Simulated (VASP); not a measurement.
Runs of VASP 6.6.1 on Te2Mo. The structure is that of space group P-6m2 (No. 187), or close to it. The cells are those of the table. 

```tsv
cell	gap on the mesh (eV)	largest force (eV/Å)
a = 3.647, b = 3.647, c = 17.973 Å, angles 90.0, 90.0, 120.0°, 3 atoms	(a)	0.93
a = 3.735, b = 3.735, c = 18.407 Å, angles 90.0, 90.0, 120.0°, 3 atoms	0.86	1.62
a = 3.811, b = 3.811, c = 17.682 Å, angles 90.0, 90.0, 120.0°, 3 atoms	(b)	1.13
a = 3.588, b = 3.588, c = 19.948 Å, angles 90.0, 90.0, 120.0°, 3 atoms	0.71	2.41
a = 3.721, b = 3.721, c = 17.265 Å, angles 90.0, 90.0, 120.0°, 3 atoms	0.79	0.38
a = 3.575, b = 3.575, c = 18.711 Å, angles 90.0, 90.0, 120.0°, 3 atoms	0.99	1.44
a = 3.888, b = 3.888, c = 16.985 Å, angles 90.0, 90.0, 120.0°, 3 atoms	0.35	0.58
```

Alike in all rows: task single point; level PBE; potentials or basis VASP PAW PBE potentials, release 64 (Te, Mo_sv); no spin polarisation; k mesh 12 × 12 × 2; cutoff (eV) 520; smearing gaussian 0.05 eV.

**Question.** Estimate the missing entries.

**Answer.** (a) 0.96; (b) 0.72.

Caveats: there is no dipole correction, which matters where the two faces differ; spin-orbit coupling is left out, which moves the levels of the heavy elements.

A k mesh can miss the band edges, and the runs leave out spin-orbit coupling on Mo, Te.

Run times: 7 timed runs behind this (PBE single point; inputs of 3 atoms) took 3.6 to 8.5 min of wall time each (median 6.3 min), on one MPI rank of virtual AMD Turin. Launch command: `mpirun -np 1 vasp_std > vasp.out`. The hosts were shared with other jobs, which can slow a run.
